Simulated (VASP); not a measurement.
# ZrN in VASP: further runs, part 2 of 2

VASP 6.6.1. The steps go on from the part before.

### 3 Relaxation of the atoms, PBE

Contents of INCAR:

```
ALGO = Normal ; DIPOL = 0.5 0.5 0.500
EDIFF = 1E-6 ; EDIFFG = -0.01
ENCUT = 520 ; GGA = PE
IBRION = 2 ; IDIPOL = 3
ISIF = 2 ; ISMEAR = 1
LASPH = True ; LCHARG = False
LDIPOL = True ; LREAL = False
LWAVE = False ; NELM = 100
NSW = 80 ; PREC = Accurate
SIGMA = 0.1
```

Contents of KPOINTS:

```
k-points
0
Gamma
  12 12 1
```

Contents of POSCAR:

```
ZrN
1.0
    3.2492474845      0.0000000000      0.0000000000
    0.0000000000      3.2492474845      0.0000000000
    0.0000000000      0.0000000000     20.8926948376
Zr N
4 4
Direct
    0.0000000000      0.0000000000      0.3350453378
    0.5000000000      0.5000000000      0.4450151126
    0.0000000000      0.0000000000      0.5549848874
    0.5000000000      0.5000000000      0.6649546622
    0.5000000000      0.5000000000      0.3350453378
    0.0000000000      0.0000000000      0.4450151126
    0.5000000000      0.5000000000      0.5549848874
    0.0000000000      0.0000000000      0.6649546622
```

Potentials or basis: VASP PAW PBE potentials, release 64 (Zr_sv, N).

Run with:

```
$ cat potpaw_PBE.64/Zr_sv/POTCAR potpaw_PBE.64/N/POTCAR > POTCAR
$ mpirun -np 1 vasp_std > vasp.out
```

OUTCAR:

```text
EDIFF = 1E-6
   EDIFFG = -0.01
   ENCUT = 520
   GGA = PE
   IBRION = 2
   ISIF = 2
   ISMEAR = 1
   LASPH = True
   LREAL = False
   NELM = 100
   NSW = 80
   PREC = Accurate

 ion  position               nearest neighbor table
   1  0.000  0.000  0.335-   5 2.30   5 2.30   5 2.30   5 2.30   6 2.30   2 3.25   2 3.25   2 3.25
                             2 3.25
   2  0.500  0.500  0.445-   6 2.30   6 2.30   6 2.30   6 2.30   5 2.30   7 2.30   1 3.25   1 3.25
                             1 3.25   1 3.25   3 3.25   3 3.25   3 3.25   3 3.25
   3  0.000  0.000  0.555-   7 2.30   7 2.30   7 2.30   7 2.30   8 2.30   6 2.30   4 3.25   4 3.25
                             4 3.25   4 3.25   2 3.25   2 3.25   2 3.25   2 3.25
   4  0.500  0.500  0.665-   8 2.30   8 2.30   8 2.30   8 2.30   7 2.30   3 3.25   3 3.25   3 3.25
                             3 3.25
   5  0.500  0.500  0.335-   1 2.30   1 2.30   1 2.30   1 2.30   2 2.30
   6  0.000  0.000  0.445-   2 2.30   2 2.30   2 2.30   2 2.30   1 2.30   3 2.30
[... 436 lines left out ...]

 k-point     1 :       0.0000    0.0000    0.0000
  band No.  band energies     occupation
      1     -45.6868      2.00000
      2     -45.6815      2.00000
      3     -45.4763      2.00000
      4     -45.3839      2.00000
      5     -24.1520      2.00000
      6     -24.0882      2.00000
[... 1021 lines left out ...]
     39       6.7492      0.00000
     40       6.9258      0.00000

 [... further k-points ...]

------------------------ aborting loop because EDIFF is reached ----------------------------------------

 vacuum level on the upper side and lower side of the slab       (xc-potential included)        -0.011        -0.011

  FORCE on cell =-STRESS in cart. coord.  units (eV):
  Direction    XX          YY          ZZ          XY          YZ          ZX
  --------------------------------------------------------------------------------------
  -------------------------------------------------------------------------------------
  Total       -4.6684744     -4.6684744     -0.1293751      0.0000000     -0.0000000      0.0000000
  in kB      -33.9098230    -33.9098230     -0.9397256      0.0000000     -0.0000000      0.0000000
  external PRESSURE =     -22.9197905 kB  Pullay stress =       0.0000000 kB
[... 23 lines left out ...]
  FREE ENERGIE OF THE ION-ELECTRON SYSTEM (eV)
  ---------------------------------------------------
  free  energy   TOTEN  =       -79.5974533641 eV

  energy  without entropy=      -79.5945646382  energy(sigma->0) =      -79.59649046

 reached required accuracy - stopping structural energy minimisation

 vacuum level on the upper side and lower side of the slab         6.185         6.185
```

OSZICAR:

```text
N       E                     dE             d eps       ncg     rms          rms(c)
DAV:   1     0.757932115534E+03    0.75793E+03   -0.36147E+04  2448   0.158E+03
DAV:   2    -0.155049909428E+02   -0.77344E+03   -0.76020E+03  2736   0.464E+02
[... 108 lines left out ...]
       N       E                     dE             d eps       ncg     rms          rms(c)
DAV:   1    -0.795974097566E+02   -0.12787E-04   -0.30885E-02  2240   0.106E+00    0.345E-02
DAV:   2    -0.795974558092E+02   -0.46053E-04   -0.51879E-04  2696   0.129E-01    0.225E-02
DAV:   3    -0.795974532116E+02    0.25976E-05   -0.24577E-05  2904   0.244E-02    0.126E-02
DAV:   4    -0.795974535159E+02   -0.30426E-06   -0.11592E-05  2376   0.196E-02    0.442E-03
DAV:   5    -0.795974533641E+02    0.15185E-06   -0.35431E-06  2000   0.112E-02
  12 F= -.79597453E+02 E0= -.79596490E+02  d E =-.566922E-04
```

It took 16 min on 1 thread of AMD EPYC 9R45 (Zen 5), shared host; peak memory 0.39 GiB.

What came out:

| Item | Value |
| --- | --- |
| Free energy | -79.5975 eV |
| Energy gained by relaxing | 31.1 meV/atom |
| Ionic steps | 12 |
| Largest force after relaxing | 0.007 eV/Å |
| Band gap on the k mesh | zero (bands 34 and 35 overlap by 2.64 eV) |

Forces on the atoms (eV/Å):
```
Zr   0.000  0.000  0.004
Zr   0.000  0.000  0.007
Zr   0.000  0.000 -0.007
Zr   0.000  0.000 -0.004
N    0.000  0.000  0.002
N    0.000  0.000 -0.007
N    0.000  0.000  0.007
N    0.000  0.000 -0.002
```

Step by step:
| step | energy change (eV) | largest force (eV/Å) | pressure (GPa) |
| --- | --- | --- | --- |
| 1 | 0.0000 | 1.5440 | -3.51 |
| 2 | -0.2296 | 0.4070 | -2.73 |
| 3 | -0.2387 | 0.2269 | -2.47 |
| 4 | -0.2388 | 0.2190 | -2.50 |
| 5 | -0.2462 | 0.1005 | -2.51 |
| 6 | -0.2475 | 0.0511 | -2.51 |
| 7 | -0.2481 | 0.0410 | -2.44 |
| 8 | -0.2484 | 0.0380 | -2.36 |
| 9 | -0.2484 | 0.0368 | -2.34 |
| 10 | -0.2486 | 0.0242 | -2.31 |
| 11 | -0.2486 | 0.0179 | -2.32 |
| 12 | -0.2486 | 0.0071 | -2.29 |

Final structure:
```yaml
crystal:
  lattice:
    - [3.24925, 0.00000, 0.00000]
    - [0.00000, 3.24925, 0.00000]
    - [0.00000, 0.00000, 20.89269]
  atoms:
    - { symbol: Zr, position: [0.00000, 0.00000, 0.34018] }
    - { symbol: Zr, position: [0.50000, 0.50000, 0.44574] }
    - { symbol: Zr, position: [0.00000, 0.00000, 0.55426] }
    - { symbol: Zr, position: [0.50000, 0.50000, 0.65982] }
    - { symbol: N, position: [0.50000, 0.50000, 0.33271] }
    - { symbol: N, position: [0.00000, 0.00000, 0.44380] }
    - { symbol: N, position: [0.50000, 0.50000, 0.55620] }
    - { symbol: N, position: [0.00000, 0.00000, 0.66729] }
```
